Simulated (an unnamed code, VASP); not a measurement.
InSe: VASP beside the unnamed code

```xyz
8
Lattice="4.0818 0.0000 0.0000 -2.0409 3.5349 0.0000 0.0000 0.0000 17.6010" Properties=species:S:1:pos:R:3 pbc="T T T"
In    0.0000    2.3566    5.8137
In    2.0409    1.1783   14.6142
In    2.0409    1.1783   11.7873
In    0.0000    2.3566    2.9868
Se    0.0000    2.3566   10.5135
Se    2.0409    1.1783    1.7130
Se    2.0409    1.1783    7.0875
Se    0.0000    2.3566   15.8880
```

Alike in both runs: task single point; functional PBE; k mesh 9 × 9 × 2; occupations gaussian, width 0.05 eV; no spin polarisation.

|  | VASP | unnamed code |
| --- | --- | --- |
| version | VASP 6.6.1 | unnamed code |
| potentials or method | VASP PAW PBE potentials, release 64 (In_d, Se), cutoff 500 eV | all-electron LAPW, scalar-relativistic |

|  | VASP | unnamed code | unnamed code less VASP |
| --- | --- | --- | --- |
| gap on the k mesh at the Fermi level (eV) | 0.45 | 0.46 | +0.015 |
| least direct gap on the mesh (eV) | 0.45 | 0.46 | +0.015 |

The unnamed code ran all-electron here, and VASP with PAW potentials.

Run times:

- unnamed code: 25 s of wall time on 8 threads of an AMD EPYC 9R45 (Zen 5), started by `dft run input.yaml --threads 8 --pin off --max-ram 26624MiB --backend cpu --events-out ev --progress --plain --runs-dir out`.

Each run was timed once on a host shared with other jobs, which can slow it. A run may also have computed things that aren't shown. The unnamed code was a development build. These times show the scale of the cost.
